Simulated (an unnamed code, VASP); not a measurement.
Ta: VASP beside the unnamed code

```
Ta
1.0
    -1.62306    1.61285    1.64795
     1.62193   -1.67784    1.71181
     1.63026    1.68504   -1.71294
Ta
1
Direct
  0.00000 0.00000 0.00000
```

Alike in both runs: functional BLYP; dispersion D4; k mesh 9 × 9 × 9; occupations methfessel-paxton of order 1, width 0.1 eV; non-collinear spin, spin-orbit coupling.

|  | VASP | unnamed code |
| --- | --- | --- |
| version | VASP 6.6.1 | unnamed code |
| potentials or method | VASP PAW PBE potentials, release 64 (Ta_pv) | unnamed-code PAW |
| plane-wave cutoff (eV) | 520 | 420 |
| valence electrons in the cell | 11 | 13 |
| task | single point | electron localisation function |

VASP gave:

```
pressure (GPa)                                                : 4.8
traceless stress, the component that is largest in VASP (GPa) : -2.02
```

Q: What did the unnamed code give for the same quantities?

A: Pressure (GPa): 3.8; traceless stress, the component that is largest in VASP (GPa): -1.62.

VASP's potentials were made for PBE, not for BLYP. VASP's potentials hold 11 valence electrons a cell and the unnamed code's 13, so a difference there can come from the potentials and not from the codes.

How long it took:

- unnamed code: 77 s of wall time on 1 thread of an Arm Neoverse V1, started by `dft run input.yaml --threads 1 --pin off --max-ram 2560MiB --backend cpu --events-out ev --progress --plain --runs-dir out`.

Each time is that of a single run on a shared host, so it is rough. A run may also have computed things that aren't shown. The unnamed code was a development build. These times show the scale of the cost.
